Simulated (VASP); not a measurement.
# GaBiSe3 (Pm-3m) in VASP: a series of runs

Runs on GaBiSe3. Level: PBE. Tasks: relaxation of cell and atoms, single point.

Program: VASP 6.6.1. These are calculated values, not measurements. Logs are shortened: lines on timing, memory, paths and dates and some standing lists are left out, and cuts for length are marked.

### Step 1. The cell of the first run

Symmetry: Pm-3m, No. 221, cubic system. The conventional cell has a = 4.774 Å, b = 4.774 Å, c = 4.774 Å, α = 90.00°, β = 90.00°, γ = 90.00°. Within 3.2 Å of Ga (site symmetry m-3m) lie 6 Se at 2.39 Å. Bi (site symmetry m-3m) has 12 Se at 3.38 Å and 8 Ga at 4.13 Å within 4.4 Å. Within 3.2 Å of Se (site symmetry 4/mmm) lie 2 Ga at 2.39 Å.

The cell was generated, and may not be a known phase.

### Step 2. Relaxation of cell and atoms, PBE

INCAR

```
SYSTEM = GaBiSe3
PREC = Accurate
ENCUT = 500
EDIFF = 1E-7
ISMEAR = 0
SIGMA = 0.15
LREAL = .False.
LASPH = .True.
NELM = 120
ALGO = Normal
ISIF = 3
LWAVE = .False.
LCHARG = .False.
GGA = PE
IBRION = 2
NSW = 36
EDIFFG = -0.08
GGA_COMPAT = .False.
NELMIN = 4
```

KPOINTS

```
Automatic mesh
0
Gamma
  3 3 3
  0 0 0
```

POSCAR

```
GaBiSe3
1.0
    4.7736101600      0.0000000000      0.0000000000
    0.0000000000      4.7736101600      0.0000000000
    0.0000000000      0.0000000000      4.7736101600
Ga Bi Se
1 1 3
Direct
    0.0000000000      0.0000000000      0.0000000000
    0.5000000000      0.5000000000      0.5000000000
    0.0000000000      0.0000000000      0.5000000000
    0.0000000000      0.5000000000      0.0000000000
    0.5000000000      0.0000000000      0.0000000000
```

Potentials or basis: VASP PAW PBE potentials, release 64 (Ga_d, Bi_d, Se).

Launch:

```sh
> cat potpaw_PBE.64/Ga_d/POTCAR potpaw_PBE.64/Bi_d/POTCAR potpaw_PBE.64/Se/POTCAR > POTCAR
> mpirun -np 1 vasp_std > vasp.out
```

OUTCAR:

```text
SYSTEM = GaBiSe3
   PREC = Accurate
   ENCUT = 500
   EDIFF = 1E-7
   ISMEAR = 0
   LREAL = .False.
   LASPH = .True.
   NELM = 120
   ISIF = 3
   GGA = PE
   IBRION = 2
   NSW = 36
   EDIFFG = -0.08
   NELMIN = 4

 ion  position               nearest neighbor table
   1  0.000  0.000  0.000-   3 2.39   4 2.39   5 2.39   3 2.39   4 2.39   5 2.39
   2  0.500  0.500  0.500-
   3  0.000  0.000  0.500-   1 2.39   1 2.39
   4  0.000  0.500  0.000-   1 2.39   1 2.39
   5  0.500  0.000  0.000-   1 2.39   1 2.39

  LATTYP: Found a simple cubic cell.
 ALAT       =     4.7736101600

  Lattice vectors:

 A1 = (   4.7736101600,   0.0000000000,   0.0000000000)
 A2 = (   0.0000000000,   4.7736101600,   0.0000000000)
 A3 = (   0.0000000000,   0.0000000000,   4.7736101600)

Analysis of symmetry for initial positions (statically):
=====================================================================
 Subroutine PRICEL returns:
 Original cell was already a primitive cell.

 Routine SETGRP: Setting up the symmetry group for a
 simple cubic supercell.

 Subroutine GETGRP returns: Found 48 space group operations
 (whereof 48 operations were pure point group operations)
 out of a pool of 48 trial point group operations.

The static configuration has the point symmetry O_h .

Analysis of symmetry for dynamics (positions and initial velocities):
=====================================================================
 Subroutine PRICEL returns:
 Original cell was already a primitive cell.

 Routine SETGRP: Setting up the symmetry group for a
 simple cubic supercell.

 Subroutine GETGRP returns: Found 48 space group operations
 (whereof 48 operations were pure point group operations)
 out of a pool of 48 trial point group operations.

The dynamic configuration has the point symmetry O_h .

 Subroutine INISYM returns: Found 48 space group operations
 (whereof 48 operations are pure point group operations),
 and found     1 'primitive' translations

----------------------------------------------------------------------------------------

                                     Primitive cell

  volume of cell :     108.7779

  direct lattice vectors                    reciprocal lattice vectors
     4.773610160  0.000000000  0.000000000     0.209485058  0.000000000  0.000000000
     0.000000000  4.773610160  0.000000000     0.000000000  0.209485058  0.000000000
     0.000000000  0.000000000  4.773610160     0.000000000  0.000000000  0.209485058

  length of vectors
     4.773610160  4.773610160  4.773610160     0.209485058  0.209485058  0.209485058

  position of ions in fractional coordinates (direct lattice)
     0.000000000  0.000000000  0.000000000
     0.500000000  0.500000000  0.500000000
     0.000000000  0.000000000  0.500000000
[... 50 lines left out ...]
   NGXF,Y,Z  is equivalent  to a cutoff of  25.07, 25.07, 25.07 a.u.
 SYSTEM =  GaBiSe3
   PREC   = accura    normal or accurate (medium, high low for compatibility)
   ISTART =      0    job   : 0-new  1-cont  2-samecut
   ICHARG =      2    charge: 1-file 2-atom 10-const
   ISPIN  =      1    spin polarized calculation?
   LNONCOLLINEAR =      F non collinear calculations
   LSORBIT =      F    spin-orbit coupling
   LASPH  =      T    aspherical Exc in radial PAW
   ENCUT  =  500.0 eV  36.75 Ry    6.06 a.u.   8.70  8.70  8.70*2*pi/ulx,y,z
   NELM   =    120;   NELMIN=  4; NELMDL= -5     # of ELM steps
   EDIFF  = 0.1E-06   stopping-criterion for ELM
   LREAL  =      F    real-space projection
   EDIFFG = -.8E-01   stopping-criterion for IOM
   NSW    =     36    number of steps for IOM
   IBRION =      2    ionic relax: 0-MD 1-quasi-New 2-CG
   NFREE  =      1    steps in history (QN), initial steepest desc. (CG)
   ISIF   =      3    stress and relaxation
   ISYM   =      2    0-nonsym 1-usesym 2-fastsym
   POTIM  = 0.5000    time-step for ionic-motion
   TEBEG  =    0.0;   TEEND  =   0.0 temperature during run
   PSTRESS=    0.0 pullay stress
   NELECT =      46.0000    total number of electrons
   NUPDOWN=      -1.0000    fix difference up-down
   EMIN   =  10.00;   EMAX   =-10.00  energy-range for DOS
   EFERMI =   0.00;   METHOD = LEGACY
   ISMEAR =     0;   SIGMA  =   0.15  broadening in eV -4-tet -1-fermi 0-gaus
   EFERMI_NEDOS =   21; number of points for ismear=-14 and -15
   IALGO  =     38    algorithm
   IMIX   =      4    mixing-type and parameters
     AMIX     =   0.40;   BMIX     =  1.00
     AMIX_MAG =   1.60;   BMIX_MAG =  1.00
  volume/ion in A,a.u.               =      21.76       146.81
  Fermi-wavevector in a.u.,A,eV,Ry     =   1.228798  2.322091 20.544042  1.509945
  Thomas-Fermi vector in A             =   2.363710
   LORBIT       =      0    0 simple, 1 ext, 2 COOP (PROOUT), +10 PAW based schemes
   GGA     = PE    functional components
   LHFCALC =     F    Hartree Fock is set to
   AEXX    =    0.0000 exact exchange contribution
   IVDW    =     0    specifies the selected vdW correction
   LEPSILON=     F    determine dielectric tensor
   LRPA    =     F    only Hartree local field effects (RPA)
 conjugate gradient relaxation of ions
 non-spin polarized calculation
 Gauss-broadening in eV      SIGMA  =   0.15
  energy-cutoff  :      500.00
  volume of cell :      108.78
 maximum number of plane-waves:      2779
 NGX is ok and might be reduce to    36

--------------------------------------- Ionic step        1  -------------------------------------------

 number of electron      45.9999997 magnetization

 Free energy of the ion-electron system (eV)
  ---------------------------------------------------
  ext. energy  EPLUGINS =         0.00000000
  ---------------------------------------------------
  free energy    TOTEN  =       -15.96997386 eV

  energy without entropy =      -15.88836538  energy(sigma->0) =      -15.92916962

 E-fermi :   6.2406     XC(G=0): -10.4918

 val. band max:        6.1866869895   @ k =   0.3333   0.3333   0.3333
 cond. band min:       6.3103384641   @ k =   0.3333   0.3333   0.0000
 fundamental gap:      0.1236514746
 Fermi energy:         6.2406382313

 k-point     1 :       0.0000    0.0000    0.0000
  band No.  band energies     occupation
      1     -17.7100      2.00000
      2     -17.7100      2.00000
      3     -17.7036      2.00000
      4     -17.7036      2.00000
      5     -17.7036      2.00000
      6      -9.4250      2.00000
[... 186 lines left out ...]
--------------------------------------- Ionic step        3  -------------------------------------------

 number of electron      45.9999969 magnetization

 Free energy of the ion-electron system (eV)
  ---------------------------------------------------
  ext. energy  EPLUGINS =         0.00000000
  ---------------------------------------------------
  free energy    TOTEN  =       -16.51223907 eV

  energy without entropy =      -16.42265007  energy(sigma->0) =      -16.46744457

 E-fermi :   4.6223     XC(G=0):  -9.8084

 val. band max:        4.5836268954   @ k =   0.3333   0.3333   0.3333
 cond. band min:       4.7091159066   @ k =   0.3333   0.3333   0.0000
 fundamental gap:      0.1254890112
 Fermi energy:         4.6222996600

 k-point     1 :       0.0000    0.0000    0.0000
  band No.  band energies     occupation
      1     -19.3356      2.00000
      2     -19.3356      2.00000
      3     -19.3306      2.00000
      4     -19.3306      2.00000
      5     -19.3306      2.00000
      6     -10.7158      2.00000
[... 141 lines left out ...]
  FREE ENERGIE OF THE ION-ELECTRON SYSTEM (eV)
  ---------------------------------------------------
  free  energy   TOTEN  =       -16.5122390737 eV

  energy  without entropy=      -16.4226500703  energy(sigma->0) =      -16.46744457

 reached required accuracy - stopping structural energy minimisation
```

OSZICAR:

```text
N       E                     dE             d eps       ncg     rms          rms(c)
DAV:   1     0.432194772820E+03    0.43219E+03   -0.22289E+04   216   0.209E+03
DAV:   2     0.423939179280E+02   -0.38980E+03   -0.38006E+03   224   0.483E+02
DAV:   3    -0.141110586501E+02   -0.56505E+02   -0.53348E+02   277   0.167E+02
[... 37 lines left out ...]
DAV:   7    -0.165122470073E+02    0.27032E-04   -0.28464E-04   233   0.124E-01    0.199E-02
DAV:   8    -0.165122392225E+02    0.77848E-05   -0.21528E-05   258   0.327E-02    0.500E-03
DAV:   9    -0.165122388468E+02    0.37572E-06   -0.21198E-06   281   0.124E-02    0.175E-03
DAV:  10    -0.165122389860E+02   -0.13927E-06   -0.30023E-07   186   0.672E-03    0.116E-03
DAV:  11    -0.165122390737E+02   -0.87656E-07   -0.46040E-08   108   0.212E-03
   3 F= -.16512239E+02 E0= -.16467445E+02  d E =-.542265E+00
```

Run time: 46 s. Hardware: 1 thread of Intel Xeon (Emerald Rapids), shared host; peak memory 0.21 GiB.

What came out:

```yaml
Free_energy: -16.5122 eV
Relaxed_volume: 25.19 Å³/atom
Relaxed_cell: a = 5.013 Å, b = 5.013 Å, c = 5.013 Å, α = 90.00°, β = 90.00°, γ = 90.00°
Space_group_after_relaxing_to_0.1_Å: Pm-3m (No. 221)
Energy_gained_by_relaxing: 108.5 meV/atom
Ionic_steps: 3
Pressure_after_relaxing: 0.0 GPa
Band_gap_on_the_k_mesh: zero (bands 23 and 24 overlap by 1.01 eV)
```

Step by step:
```tsv
step	energy change (eV)	largest force (eV/Å)	pressure (GPa)	volume (Å³)
1	0.0000	0.0000	11.60	108.78
2	-0.4358	0.0000	-3.37	135.50
3	-0.5423	0.0000	0.04	125.94
```

Final structure:
```
Ga Bi Se
1.0
     5.01253    0.00000    0.00000
     0.00000    5.01253    0.00000
     0.00000    0.00000    5.01253
Ga Bi Se
1 1 3
Cartesian
  0.0000 0.0000 0.0000
  2.5063 2.5063 2.5063
  0.0000 0.0000 2.5063
  0.0000 2.5063 0.0000
  2.5063 0.0000 0.0000
```

Caveat: the k points lie up to 0.42 Å⁻¹ apart in the final cell, too coarse for converged energies and pressures of a metal; the volume moved by over 15 % at a fixed basis, so the end points are rough; spin-orbit coupling is left out, which moves the levels of the heavy elements.

### Step 3. Relaxation of cell and atoms, PBE

This run uses another cell than the first one, of 32.22 Å³/atom.

INCAR

```
SYSTEM = GaBiSe3
PREC = Accurate
ENCUT = 500
EDIFF = 1E-7
ISMEAR = 0
SIGMA = 0.15
LREAL = .FALSE.
LASPH = .TRUE.
NELM = 120
ALGO = Normal
ISIF = 3
LWAVE = .FALSE.
LCHARG = .FALSE.
GGA = PE
IBRION = 2
NSW = 36
EDIFFG = -0.08
GGA_COMPAT = .FALSE.
NELMIN = 4
```

KPOINTS

```
regular mesh
0
G
  2 2 2
  0 0 0
```

POSCAR

```
GaBiSe3
1.0
    5.4412764400      0.0000000000      0.0000000000
    0.0000000000      5.4412764400      0.0000000000
    0.0000000000      0.0000000000      5.4412764400
Ga Bi Se
1 1 3
Direct
    0.5000000000      0.5000000000      0.5000000000
    0.0000000000      0.0000000000      0.0000000000
    0.5000000000      0.0000000000      0.0000000000
    0.0000000000      0.5000000000      0.0000000000
    0.0000000000      0.0000000000      0.5000000000
```

Potentials or basis: VASP PAW PBE potentials, release 64 (Ga_d, Bi_d, Se).

Launch:

```sh
> cat potpaw_PBE.64/Ga_d/POTCAR potpaw_PBE.64/Bi_d/POTCAR potpaw_PBE.64/Se/POTCAR > POTCAR
> mpirun -np 1 vasp_std > vasp.out
```

It used 42 s of CPU time on 1 thread of Intel Xeon 8481C, with other jobs on the host.

Results (log left out):

```
Free energy                           : -14.8162 eV
Relaxed volume                        : 34.06 Å³/atom
Relaxed cell                          : a = 5.543 Å, b = 5.543 Å, c = 5.543 Å, α = 90.00°, β = 90.00°, γ = 90.00°
Space group after relaxing (to 0.1 Å) : Pm-3m (No. 221)
Energy gained by relaxing             : 9.9 meV/atom
Ionic steps                           : 2
Pressure after relaxing               : 0.0 GPa
Band gap on the k mesh                : zero (bands 23 and 24 overlap by 0.93 eV)
```

The path:
```
step  energy change (eV)  largest force (eV/Å)  pressure (GPa)  volume (Å³)
   1              0.0000                0.0000            1.92       161.10
   2             -0.0495                0.0000           -0.05       170.30
```

Final structure:
```
Ga Bi Se
1.0
     5.54289    0.00000    0.00000
     0.00000    5.54289    0.00000
     0.00000    0.00000    5.54289
Ga Bi Se
1 1 3
Direct
  0.50000 0.50000 0.50000
  0.00000 0.00000 0.00000
  0.50000 0.00000 0.00000
  0.00000 0.50000 0.00000
  0.00000 0.00000 0.50000
```

Levels at points of the mesh, in eV from the Fermi level:
| k point | band 21 | band 22 | band 23 | band 24 | band 25 | band 26 |
| --- | --- | --- | --- | --- | --- | --- |
| (0.00, 0.00, 0.00) | -1.06 | -0.87 | -0.87 | -0.87 | 3.34 | 3.34 |
| (0.50, 0.00, 0.00) | -1.13 | -0.85 | -0.85 | -0.59 | 1.83 | 1.85 |
| (0.50, 0.50, 0.00) | -1.33 | -1.27 | 0.04 | 0.18 | 0.96 | 0.96 |
| (0.50, 0.50, 0.50) | 0.06 | 0.06 | 0.06 | 0.34 | 0.34 | 0.34 |

Caveat: the k points lie up to 0.57 Å⁻¹ apart in the final cell, too coarse for converged energies and pressures of a metal; spin-orbit coupling is left out, which moves the levels of the heavy elements.

### Step 4. Single point, PBE

This run uses another cell than the first one, of 25.17 Å³/atom.

INCAR

```
SYSTEM = GaBiSe3
  ALGO = Normal
  EDIFF = 1E-6
  ENCUT = 500
  GGA = PE
  GGA_COMPAT = .FALSE.
  ISIF = 2
  ISMEAR = 0
  LASPH = .TRUE.
  LCHARG = .FALSE.
  LREAL = .FALSE.
  LWAVE = .FALSE.
  NBANDS = 31
  NELM = 120
  PREC = Accurate
  SIGMA = 0.15
```

KPOINTS

```
k-points
0
G
  3 3 3
  0 0 0
```

POSCAR

```
GaBiSe3
1.0
    5.0113895810      0.0000000000      0.0000000000
    0.0000000000      5.0113895810      0.0000000000
    0.0000000000      0.0000000000      5.0113895810
Ga Bi Se
1 1 3
Direct
    0.5000000000      0.5000000000      0.5000000000
    0.0000000000      0.0000000000      0.0000000000
    0.5000000000      0.5000000000      0.0000000000
    0.0000000000      0.5000000000      0.5000000000
    0.5000000000      0.0000000000      0.5000000000
```

Launch:

```sh
> cat potpaw_PBE.64/Ga_d/POTCAR potpaw_PBE.64/Bi_d/POTCAR potpaw_PBE.64/Se/POTCAR > POTCAR
> mpirun -np 1 vasp_std > vasp.out
```

Wall time 33 s (1 thread of Intel Xeon 8481C, shared host); peak memory 0.24 GiB.

Results (log left out):

```yaml
Free_energy: -16.5158 eV
Pressure: 0.1 GPa
Band_gap_on_the_k_mesh: zero (bands 23 and 24 overlap by 1.01 eV)
```

Levels at points of the mesh, in eV from the Fermi level:
```
           k point  band 20  band 21  band 22  band 23  band 24  band 25  band 26  band 27
(0.00, 0.00, 0.00)    -1.59    -1.59    -1.05    -1.05    -1.05     2.18     2.18     2.18
```

Caveat: the k points lie up to 0.42 Å⁻¹ apart, too coarse for converged energies and pressures of a metal; spin-orbit coupling is left out, which moves the levels of the heavy elements.

### Step 5. Single point, PBE

This run uses another cell than the first one, of 33.75 Å³/atom.

INCAR: that of step 4 with these lines changed.

```diff
@@ -9,4 +9,6 @@
   LASPH = .TRUE.
-  LCHARG = .FALSE.
+  LCHARG = .TRUE.
+  LELF = .TRUE.
   LREAL = .FALSE.
+  LVHAR = .TRUE.
   LWAVE = .FALSE.
```

KPOINTS

```
k-points
0
G
  2 2 2
  0 0 0
```

POSCAR

```
GaBiSe3
1.0
    5.5262390689      0.0000000000      0.0000000000
    0.0000000000      5.5262390689      0.0000000000
    0.0000000000      0.0000000000      5.5262390689
Ga Bi Se
1 1 3
Direct
    0.5000000000      0.5000000000      0.5000000000
    0.0000000000      0.0000000000      0.0000000000
    0.5000000000      0.0000000000      0.0000000000
    0.0000000000      0.5000000000      0.0000000000
    0.0000000000      0.0000000000      0.5000000000
```

Launch:

```sh
> cat potpaw_PBE.64/Ga_d/POTCAR potpaw_PBE.64/Bi_d/POTCAR potpaw_PBE.64/Se/POTCAR > POTCAR
> mpirun -np 1 vasp_std > vasp.out
```

Wall time 26 s (1 thread of Intel Xeon 8481C, shared host); peak memory 0.25 GiB.

It converged, with:

```
Free energy            : -14.8164 eV
Pressure               : 0.2 GPa
Band gap on the k mesh : zero (bands 23 and 24 overlap by 0.94 eV)
```

Levels at points of the mesh, in eV from the Fermi level:
| k point | band 19 | band 20 | band 21 | band 22 | band 23 | band 24 | band 25 | band 26 | band 27 | band 28 |
| --- | --- | --- | --- | --- | --- | --- | --- | --- | --- | --- |
| (0.00, 0.00, 0.00) | -1.08 | -1.08 | -1.08 | -0.88 | -0.88 | -0.88 | 3.36 | 3.36 | 3.36 | 5.27 |
| (0.50, 0.00, 0.00) | -1.52 | -1.52 | -1.15 | -0.87 | -0.87 | -0.58 | 1.84 | 1.85 | 2.85 | 2.85 |
| (0.50, 0.50, 0.00) | -1.85 | -1.35 | -1.35 | -1.28 | 0.04 | 0.21 | 0.97 | 0.97 | 2.12 | 2.98 |
| (0.50, 0.50, 0.50) | -1.27 | -1.27 | 0.06 | 0.06 | 0.06 | 0.34 | 0.34 | 0.34 | 0.98 | 3.45 |

Caveat: the k points lie up to 0.57 Å⁻¹ apart, too coarse for converged energies and pressures of a metal; spin-orbit coupling is left out, which moves the levels of the heavy elements.

### Step 6. The runs side by side

```csv
task,cell,k mesh,gap on the mesh (eV),pressure (GPa),relaxed volume (Å³/atom)
relaxation of cell and atoms,"relaxed from a = 4.774 Å, 5 atoms, atomic positions A",3 × 3 × 3,none,0.0,25.19
relaxation of cell and atoms,"relaxed from a = 5.441 Å, 5 atoms, atomic positions B",2 × 2 × 2,none,0.0,34.06
single point,"a = 5.011 Å, 5 atoms, atomic positions A",3 × 3 × 3,none,0.1,-
single point,"a = 5.526 Å, 5 atoms, atomic positions B",2 × 2 × 2,none,0.2,-
```

Alike in all rows: level PBE; potentials or basis VASP PAW PBE potentials, release 64 (Ga_d, Bi_d, Se); no spin polarisation; cutoff (eV) 500; smearing gaussian 0.15 eV.

Caveats: all runs use coarse meshes; spin-orbit coupling is left out, which moves the levels of the heavy elements; the volume moved by over 15 % at a fixed basis, so the end points are rough (at least some runs).

Absolute energies hang on the potentials; compare differences alone.

The gap in the log of VASP goes by the Fermi energy; the results here count the filled bands.